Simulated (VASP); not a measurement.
GaAs:

```
Ga As
1.0
    -0.07944    2.83864    2.83864
     2.83864   -0.07944    2.83864
     2.83864    2.83864   -0.07944
Ga As
1 1
Direct
  0.99829 0.99829 0.99829
  0.25171 0.25171 0.25171
```

This cell differs from its parent crystal: epitaxial 111 strain +3.0%.

Base run:

```yaml
Program: VASP 6.6.1
Functional: r2SCAN
Potentials_or_basis: VASP PAW PBE potentials, release 64 (Ga_d, As)
Cutoff: 520 eV
k_mesh: 8 × 8 × 8
Occupations: fermi-dirac, width 0.02 eV
Spin: no spin polarisation
```

Its results: band gap on the k mesh 0.42 eV; pressure -2.9 GPa.

Q: The run is repeated on the same cell with these changes: functional from r2SCAN to HSE06; k mesh from 8 × 8 × 8 to 6 × 6 × 6. What comes out?

A: Band gap on the k mesh 0.78 eV; pressure -2.6 GPa.

Several settings changed at once.

Caveats: the PAW data sets were made with another functional, which shifts forces and pressure a little; semilocal functionals underestimate gaps, and a narrow one can read as zero (at least some runs).

A k mesh can miss the band edges.

Wall-clock times with 2 atoms in the input: r2SCAN single point, 2.4 min on one MPI rank of Intel Xeon Platinum 8375C (Ice Lake); HSE06 single point, 37 min on 4 MPI ranks of AMD EPYC 9755. Launch command of the longer: `mpirun -np 4 vasp_std > vasp.out`. Each time covers all that its run computed. The hosts were shared, so the times are rough.
